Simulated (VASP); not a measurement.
# Pt (P6_3/mmc) in VASP: notebook

The runs below take Pt through single point, with r2SCAN.

Everything below comes from runs of VASP 6.6.1. Logs are shortened: lines on timing, memory, paths and dates and some standing lists are left out, and cuts for length are marked.

## Step 1: The cell of the first run

Symmetry: P6_3/mmc, No. 194, hexagonal system. The conventional cell has a = 2.899 Å, b = 2.899 Å, c = 4.553 Å, α = 90.00°, β = 90.00°, γ = 120.00°. Pt (site symmetry -6m2) has 12 Pt at 2.83 to 2.90 Å within 3.7 Å.

This isn't the form of Pt at room conditions, which is fcc.

## Step 2: Single point, r2SCAN (strain +0.050 along x and y, -0.050 along z)

Contents of POSCAR:

```
Pt
1.0
    2.8986988966      0.0000000000      0.0000000000
   -1.4493494483      2.5103468823      0.0000000000
    0.0000000000      0.0000000000      4.5525273000
Pt
2
Direct
    0.6666666667      0.3333333333      0.7500000000
    0.3333333333      0.6666666667      0.2500000000
```

Contents of INCAR.step1:

```
SYSTEM = Pt
  PREC = Accurate
  ENCUT = 520
  ISMEAR = 0
  SIGMA = 0.15
  LREAL = .False.
  LASPH = .True.
  NELM = 80
  NBANDS = 17
  GGA = PE
  ALGO = Normal
  EDIFF = 1E-4
  LWAVE = .True.
  LCHARG = .False.
```

Contents of INCAR.step2:

```
SYSTEM = Pt
  PREC = Accurate
  ENCUT = 520
  EDIFF = 1E-6
  ISMEAR = 0
  SIGMA = 0.15
  LREAL = .False.
  LASPH = .True.
  NELM = 80
  ALGO = Normal
  ISIF = 2
  LWAVE = .False.
  LCHARG = .True.
  METAGGA = R2SCAN
  LMIXTAU = .True.
  LELF = .True.
  LVHAR = .True.
  NBANDS = 17
  ISTART = 1
```

Contents of KPOINTS:

```
Automatic mesh
0
Gamma
  18 18 10
  0 0 0
```

Potentials or basis: VASP PAW PBE potentials, release 64 (Pt).

Run with:

```
$ cat potpaw_PBE.64/Pt/POTCAR > POTCAR
$ cp INCAR.step1 INCAR
$ mpirun -np 1 vasp_std > vasp.out
$ cp INCAR.step2 INCAR
$ mpirun -np 1 vasp_std > vasp.out
```

OUTCAR:

```text
SYSTEM = Pt
   PREC = Accurate
   ENCUT = 520
   EDIFF = 1E-6
   ISMEAR = 0
   LREAL = .False.
   LASPH = .True.
   NELM = 80
   ISIF = 2
   METAGGA = R2SCAN
   ISTART = 1

 ion  position               nearest neighbor table
   1  0.667  0.333  0.750-   2 2.83   2 2.83   2 2.83   2 2.83   2 2.83   2 2.83
   2  0.333  0.667  0.250-   1 2.83   1 2.83   1 2.83   1 2.83   1 2.83   1 2.83

  LATTYP: Found a hexagonal cell.
 ALAT       =     2.8986988966
 C/A-ratio  =     1.5705416335

  Lattice vectors:

 A1 = (   2.8986988966,   0.0000000000,   0.0000000000)
 A2 = (  -1.4493494483,   2.5103468823,   0.0000000000)
 A3 = (   0.0000000000,   0.0000000000,   4.5525273000)

Analysis of symmetry for initial positions (statically):
=====================================================================
 Subroutine PRICEL returns:
 Original cell was already a primitive cell.

 Routine SETGRP: Setting up the symmetry group for a
 hexagonal supercell.

 Subroutine GETGRP returns: Found 24 space group operations
 (whereof 12 operations were pure point group operations)
 out of a pool of 24 trial point group operations.

The static configuration has the point symmetry D_3d.
 The point group associated with its full space group is D_6h.

Analysis of symmetry for dynamics (positions and initial velocities):
=====================================================================
 Subroutine PRICEL returns:
 Original cell was already a primitive cell.

 Routine SETGRP: Setting up the symmetry group for a
 hexagonal supercell.

 Subroutine GETGRP returns: Found 24 space group operations
 (whereof 12 operations were pure point group operations)
 out of a pool of 24 trial point group operations.

The dynamic configuration has the point symmetry D_3d.
 The point group associated with its full space group is D_6h.

 Subroutine INISYM returns: Found 24 space group operations
 (whereof 12 operations are pure point group operations),
 and found     1 'primitive' translations

----------------------------------------------------------------------------------------

                                     Primitive cell

  volume of cell :      33.1276

  direct lattice vectors                    reciprocal lattice vectors
     2.898698897  0.000000000  0.000000000     0.344982365  0.199175661  0.000000000
    -1.449349448  2.510346882  0.000000000     0.000000000  0.398351322  0.000000000
     0.000000000  0.000000000  4.552527300     0.000000000  0.000000000  0.219658211

  length of vectors
     2.898698897  2.898698897  4.552527300     0.398351322  0.398351322  0.219658211

  position of ions in fractional coordinates (direct lattice)
     0.666666667  0.333333333  0.750000000
     0.333333333  0.666666667  0.250000000

  ion indices of the primitive-cell ions
   primitive index   ion index
                 1           1
                 2           2

----------------------------------------------------------------------------------------

 KPOINTS: Automatic mesh

Automatic generation of k-mesh.
 Grid dimensions read from file:
 generate k-points for:   18   18   10

 Generating k-lattice:

  Cartesian coordinates                     Fractional coordinates (reciprocal lattice)
     0.019165687  0.011065315  0.000000000     0.055555556  0.000000000  0.000000000
     0.000000000  0.022130629  0.000000000     0.000000000  0.055555556  0.000000000
     0.000000000  0.000000000  0.021965821     0.000000000  0.000000000  0.100000000

  Length of vectors
     0.022130629  0.022130629  0.021965821

  Shift w.r.t. Gamma in fractional coordinates (k-lattice)
     0.000000000  0.000000000  0.000000000

 Subroutine IBZKPT returns following result:
 ===========================================

 Found    222 irreducible k-points:

 Following reciprocal coordinates:
            Coordinates               Weight
  0.000000  0.000000  0.000000      1.000000
  0.055556  0.000000  0.000000      6.000000
  0.111111  0.000000  0.000000      6.000000
  0.166667 -0.000000  0.000000      6.000000
  0.222222  0.000000  0.000000      6.000000
  0.277778  0.000000  0.000000      6.000000
[... 16 lines left out ...]
  0.333333  0.111111  0.000000     12.000000
  0.388889  0.111111  0.000000     12.000000
 [... further k-points ...]
   k-points           NKPTS =    222   k-points in BZ     NKDIM =    222   number of bands    NBANDS=     17
   number of dos      NEDOS =    301   number of ions     NIONS =      2
   total plane-waves  NPLWV =  20736
   dimension x,y,z NGX =    24 NGY =   24 NGZ =   36
   dimension x,y,z NGXF=    48 NGYF=   48 NGZF=   72
   ions per type =               2
   NGX,Y,Z   is equivalent  to a cutoff of  13.76, 13.76, 13.15 a.u.
   NGXF,Y,Z  is equivalent  to a cutoff of  27.53, 27.53, 26.29 a.u.
 SYSTEM =  Pt
   PREC   = accura    normal or accurate (medium, high low for compatibility)
   ISTART =      1    job   : 0-new  1-cont  2-samecut
   ICHARG =      0    charge: 1-file 2-atom 10-const
   ISPIN  =      1    spin polarized calculation?
   LNONCOLLINEAR =      F non collinear calculations
   LSORBIT =      F    spin-orbit coupling
   LASPH  =      T    aspherical Exc in radial PAW
   ENCUT  =  520.0 eV  38.22 Ry    6.18 a.u.   5.39  5.39  8.46*2*pi/ulx,y,z
   NELM   =     80;   NELMIN=  2; NELMDL=  0     # of ELM steps
   EDIFF  = 0.1E-05   stopping-criterion for ELM
   LREAL  =      F    real-space projection
   EDIFFG = 0.1E-04   stopping-criterion for IOM
   NSW    =      0    number of steps for IOM
   IBRION =     -1    ionic relax: 0-MD 1-quasi-New 2-CG
   NFREE  =      0    steps in history (QN), initial steepest desc. (CG)
   ISIF   =      2    stress and relaxation
   ISYM   =      2    0-nonsym 1-usesym 2-fastsym
   POTIM  = 0.5000    time-step for ionic-motion
   TEBEG  =    0.0;   TEEND  =   0.0 temperature during run
   PSTRESS=    0.0 pullay stress
   NELECT =      20.0000    total number of electrons
   NUPDOWN=      -1.0000    fix difference up-down
   EMIN   =  10.00;   EMAX   =-10.00  energy-range for DOS
   EFERMI =   0.00;   METHOD = LEGACY
   ISMEAR =     0;   SIGMA  =   0.15  broadening in eV -4-tet -1-fermi 0-gaus
   EFERMI_NEDOS =   21; number of points for ismear=-14 and -15
   IALGO  =     38    algorithm
   IMIX   =      4    mixing-type and parameters
     AMIX     =   0.40;   BMIX     =  1.00
     AMIX_MAG =   1.60;   BMIX_MAG =  1.00
  volume/ion in A,a.u.               =      16.56       111.78
  Fermi-wavevector in a.u.,A,eV,Ry     =   1.383635  2.614692 26.047635  1.914447
  Thomas-Fermi vector in A             =   2.508215
   LORBIT       =      0    0 simple, 1 ext, 2 COOP (PROOUT), +10 PAW based schemes
   METAGGA = R2SCAN    functional components
   LHFCALC =     F    Hartree Fock is set to
   AEXX    =    0.0000 exact exchange contribution
   IVDW    =     0    specifies the selected vdW correction
   LEPSILON=     F    determine dielectric tensor
   LRPA    =     F    only Hartree local field effects (RPA)
 non-spin polarized calculation
 Gauss-broadening in eV      SIGMA  =   0.15
  energy-cutoff  :      520.00
  volume of cell :       33.13
 maximum number of plane-waves:       914
 NGX is ok and might be reduce to    24

 number of electron      20.0000001 magnetization

 Free energy of the ion-electron system (eV)
  ---------------------------------------------------
  ext. energy  EPLUGINS =         0.00000000
  ---------------------------------------------------
  free energy    TOTEN  =      -102.69170500 eV

  energy without entropy =     -102.63408199  energy(sigma->0) =     -102.66289349

 E-fermi :   9.3082     XC(G=0): -13.9688

 val. band max:        9.3079712708   @ k =   0.5000  -0.0000   0.4000
 cond. band min:       9.3090249363   @ k =   0.2778   0.2778   0.1000
 fundamental gap:      0.0010536655
 Fermi energy:         9.3082148645

 k-point     1 :       0.0000    0.0000    0.0000
  band No.  band energies     occupation
      1      -0.1328      2.00000
      2       2.8039      2.00000
      3       6.0736      2.00000
      4       6.0736      2.00000
      5       6.2153      2.00000
      6       6.5755      2.00000
[... 9 lines left out ...]
     16      27.7100      0.00000
     17      29.2760      0.00000

 k-point     2 :       0.0556    0.0000    0.0000
  band No.  band energies     occupation
      1      -0.0313      2.00000
      2       2.8857      2.00000
      3       5.8922      2.00000
      4       6.1471      2.00000
      5       6.3840      2.00000
      6       6.5365      2.00000
[... 9 lines left out ...]
     16      27.6417      0.00000
     17      28.7297      0.00000

 k-point     3 :       0.1111    0.0000    0.0000
  band No.  band energies     occupation
      1       0.2667      2.00000
      2       3.1154      2.00000
      3       5.6389      2.00000
      4       6.3638      2.00000
      5       6.4102      2.00000
      6       6.5477      2.00000
[... 9 lines left out ...]
     16      27.5627      0.00000
     17      27.8145      0.00000

 k-point     4 :       0.1667   -0.0000    0.0000
  band No.  band energies     occupation
      1       0.7401      2.00000
      2       3.4342      2.00000
      3       5.4030      2.00000
      4       6.0506      2.00000
      5       6.2667      2.00000
      6       6.5052      2.00000
[... 9 lines left out ...]
     16      26.9146      0.00000
     17      27.8862      0.00000
[... 343 lines left out ...]
      1       2.8659      2.00000
      2       3.9149      2.00000
      3       4.4379      2.00000
      4       5.3089      2.00000
      5       5.7710      2.00000
      6       6.4019      2.00000
[... 9 lines left out ...]
     16      25.0716      0.00000
     17      25.2940      0.00000

 k-point    23 :       0.3333    0.1111    0.0000
  band No.  band energies     occupation
      1       3.2731      2.00000
      2       3.7590      2.00000
      3       4.1387      2.00000
      4       5.6862      2.00000
      5       5.6889      2.00000
      6       6.5096      2.00000
[... 9 lines left out ...]
     16      23.1007      0.00000
     17      24.6723      0.00000

 k-point    24 :       0.3889    0.1111    0.0000
  band No.  band energies     occupation
      1       3.4675      2.00000
      2       3.6449      2.00000
      3       3.9556      2.00000
      4       5.6450      2.00000
      5       6.0639      2.00000
      6       6.4040      2.00000
[... 9 lines left out ...]
     16      21.5554      0.00000
     17      24.1444      0.00000

 [... further k-points ...]

------------------------ aborting loop because EDIFF is reached ----------------------------------------

  FORCE on cell =-STRESS in cart. coord.  units (eV):
  Direction    XX          YY          ZZ          XY          YZ          ZX
  --------------------------------------------------------------------------------------
  -------------------------------------------------------------------------------------
  Total       -3.5669093     -3.5669093     -2.0684815     -0.0000000      0.0000000      0.0000000
  in kB     -172.5095906   -172.5095906   -100.0397996     -0.0000000      0.0000000      0.0000000
  external PRESSURE =    -148.3529936 kB  Pullay stress =       0.0000000 kB

 VOLUME and BASIS-vectors are now :
 -----------------------------------------------------------------------------
  energy-cutoff  :      520.00
  volume of cell :       33.13
      direct lattice vectors                 reciprocal lattice vectors
     2.898698897  0.000000000  0.000000000     0.344982365  0.199175661  0.000000000
    -1.449349448  2.510346882  0.000000000     0.000000000  0.398351322  0.000000000
     0.000000000  0.000000000  4.552527300     0.000000000  0.000000000  0.219658211

 POSITION                                       TOTAL-FORCE (eV/Angst)
 -----------------------------------------------------------------------------------
      1.44935      0.83678      3.41440         0.000000      0.000000      0.000000
     -0.00000      1.67356      1.13813        -0.000000      0.000000      0.000000
 -----------------------------------------------------------------------------------
    total drift:                               -0.000000      0.000000     -0.000000

  FREE ENERGIE OF THE ION-ELECTRON SYSTEM (eV)
  ---------------------------------------------------
  free  energy   TOTEN  =      -102.6917049998 eV

  energy  without entropy=     -102.6340819901  energy(sigma->0) =     -102.66289349
```

Run time: 6.9 min. Hardware: 1 thread of Oxide Virtual Turin-like, shared host; peak memory 0.21 GiB.

Results:

| Quantity | Value |
| --- | --- |
| Free energy | -102.6917 eV |
| Pressure | -14.8 GPa |
| Band gap on the k mesh | zero (bands 10 and 11 overlap by 1.10 eV) |

Levels at points of the mesh, in eV from the Fermi level:
```tsv
k point	band 8	band 9	band 10	band 11	band 12	band 13
(0.00, 0.00, 0.00)	-2.42	-2.42	-0.29	-0.29	0.41	5.93
(0.50, 0.00, 0.00)	-0.18	0.16	0.25	2.05	3.27	8.00
(0.00, 0.00, 0.50)	-3.41	-0.85	-0.85	-0.85	-0.85	14.35
(0.50, 0.00, 0.50)	-0.78	0.04	0.04	1.82	1.82	6.14
```

Caveat: the cell differs from its parent crystal (strain +0.050 along x and y, -0.050 along z); the stress differs along the axes, from -17 to -10 GPa; the PAW data sets were made with another functional, which shifts forces and pressure a little; spin-orbit coupling is left out, which moves the levels of the heavy elements.

## Step 3: Single point, r2SCAN (strain +0.000 along x and y, +0.050 along z)

Contents of POSCAR:

```
Pt
1.0
    2.7606656158      0.0000000000      0.0000000000
   -1.3803328079      2.3908065546      0.0000000000
    0.0000000000      0.0000000000      5.0317407000
Pt
2
Direct
    0.6666666667      0.3333333333      0.7500000000
    0.3333333333      0.6666666667      0.2500000000
```

Contents of INCAR.step1:

```
SYSTEM = Pt
PREC     = Accurate       ! precision mode
ENCUT    = 520            ! plane-wave cutoff, eV
ISMEAR   = 0              ! smearing method
SIGMA    = 0.15           ! smearing width, eV
LREAL    = .FALSE.        ! projectors in reciprocal space
LASPH    = .TRUE.         ! aspherical terms in the spheres
NELM     = 60             ! most SCF steps
NBANDS   = 17             ! bands
GGA      = PE             ! functional
ALGO     = Normal         ! electronic algorithm
EDIFF    = 1E-4           ! SCF threshold, eV
LWAVE    = .TRUE.         ! write WAVECAR
LCHARG   = .FALSE.        ! write CHGCAR
```

Contents of INCAR.step2:

```
SYSTEM = Pt
PREC     = Accurate       ! precision mode
ENCUT    = 520            ! plane-wave cutoff, eV
EDIFF    = 1E-6           ! SCF threshold, eV
ISMEAR   = 0              ! smearing method
SIGMA    = 0.15           ! smearing width, eV
LREAL    = .FALSE.        ! projectors in reciprocal space
LASPH    = .TRUE.         ! aspherical terms in the spheres
NELM     = 60             ! most SCF steps
ALGO     = Normal         ! electronic algorithm
ISIF     = 2              ! what is computed and relaxed
LWAVE    = .FALSE.        ! write WAVECAR
LCHARG   = .TRUE.         ! write CHGCAR
METAGGA  = R2SCAN         ! meta-GGA
LMIXTAU  = .TRUE.       
LELF     = .TRUE.         ! ELF
LVHAR    = .TRUE.       
NBANDS   = 17             ! bands
ISTART   = 1
```

Contents of KPOINTS:

```
Automatic mesh
0
G
  18 18 10
  0 0 0
```

Potentials or basis: VASP PAW PBE potentials, release 64 (Pt).

Run with:

```
$ cat potpaw_PBE.64/Pt/POTCAR > POTCAR
$ cp INCAR.step1 INCAR
$ mpirun -np 1 vasp_std > vasp.out
$ cp INCAR.step2 INCAR
$ mpirun -np 1 vasp_std > vasp.out
```

It took 5.8 min on 1 thread of Oxide Virtual Turin-like, shared host; peak memory 0.22 GiB.

Results (log left out):

```yaml
Free_energy: -102.7687 eV
Pressure: -14.2 GPa
Band_gap_on_the_k_mesh: zero (bands 10 and 11 overlap by 1.35 eV)
```

Stress tensor (GPa, compression positive):
```
-12.69   0.00   0.00
  0.00 -12.69   0.00
  0.00   0.00 -17.14
```

Levels at points of the mesh, in eV from the Fermi level:
| k point | band 6 | band 7 | band 8 | band 9 | band 10 | band 11 | band 12 | band 13 | band 14 | band 15 |
| --- | --- | --- | --- | --- | --- | --- | --- | --- | --- | --- |
| (0.00, 0.00, 0.00) | -3.02 | -3.02 | -1.45 | -1.45 | -0.56 | -0.22 | -0.22 | 4.01 | 15.65 | 16.42 |
| (0.50, 0.00, 0.00) | -2.68 | -2.11 | -0.18 | 0.50 | 0.64 | 2.45 | 3.97 | 7.36 | 8.80 | 9.49 |
| (0.00, 0.00, 0.50) | -3.25 | -3.25 | -3.25 | -0.71 | -0.71 | -0.71 | -0.71 | 11.11 | 11.11 | 16.73 |
| (0.50, 0.00, 0.50) | -1.59 | -0.71 | -0.71 | 0.58 | 0.58 | 1.94 | 1.94 | 6.70 | 6.70 | 14.05 |

Caveat: the cell differs from its parent crystal (strain +0.000 along x and y, +0.050 along z); the cell stands under tension; the PAW data sets were made with another functional, which shifts forces and pressure a little; spin-orbit coupling is left out, which moves the levels of the heavy elements.

## Step 4: Single point, r2SCAN (strain +0.025 along x and y, +0.000 along z)

Contents of POSCAR:

```
Pt
1.0
    2.8296822562      0.0000000000      0.0000000000
   -1.4148411281      2.4505767185      0.0000000000
    0.0000000000      0.0000000000      4.7921340000
Pt
2
Direct
    0.6666666667      0.3333333333      0.7500000000
    0.3333333333      0.6666666667      0.2500000000
```

Contents of INCAR.step1:

```
  PREC = Accurate
  ENCUT = 520
  ISMEAR = 0
  SIGMA = 0.15
  LREAL = F
  LASPH = T
  NELM = 100
  NBANDS = 17
  GGA = PE
  ALGO = Normal
  EDIFF = 1E-4
  LWAVE = T
  LCHARG = F
```

Contents of INCAR.step2:

```
  PREC = Accurate
  ENCUT = 520
  EDIFF = 1E-7
  ISMEAR = 0
  SIGMA = 0.15
  LREAL = F
  LASPH = T
  NELM = 100
  ALGO = Normal
  ISIF = 2
  LWAVE = F
  LCHARG = F
  METAGGA = R2SCAN
  LMIXTAU = T
  NBANDS = 17
  ISTART = 1
```

Contents of KPOINTS:

```
Automatic mesh
0
Gamma
  18 18 10
```

Run with:

```
$ cat potpaw_PBE.64/Pt/POTCAR > POTCAR
$ cp INCAR.step1 INCAR
$ mpirun -np 1 vasp_std > vasp.out
$ cp INCAR.step2 INCAR
$ mpirun -np 1 vasp_std > vasp.out
```

Wall time 6.3 min (1 thread of Oxide Virtual Turin-like, shared host); peak memory 0.21 GiB.

It converged, with:

- Free energy: -102.7579 eV
- Pressure: -16.2 GPa
- Band gap on the k mesh: zero (bands 10 and 11 overlap by 1.21 eV)

Stress tensor (GPa, compression positive):
```
-18.03   0.00   0.00
  0.00 -18.03   0.00
  0.00   0.00 -12.53
```

Levels at points of the mesh, in eV from the Fermi level:
```csv
k point,band 8,band 9,band 10,band 11,band 12,band 13
"(0.00, 0.00, 0.00)",-1.91,-1.91,-0.27,-0.27,-0.12,4.92
"(0.50, 0.00, 0.00)",0.01,0.16,0.38,2.29,3.68,7.52
"(0.00, 0.00, 0.50)",-3.27,-0.83,-0.83,-0.83,-0.83,12.73
"(0.50, 0.00, 0.50)",-0.71,0.29,0.29,1.89,1.89,6.33
```

Caveat: the cell differs from its parent crystal (strain +0.025 along x and y, +0.000 along z); the stress differs along the axes, from -18 to -13 GPa; the PAW data sets were made with another functional, which shifts forces and pressure a little; spin-orbit coupling is left out, which moves the levels of the heavy elements.

(Continued in part 2 of 2.)
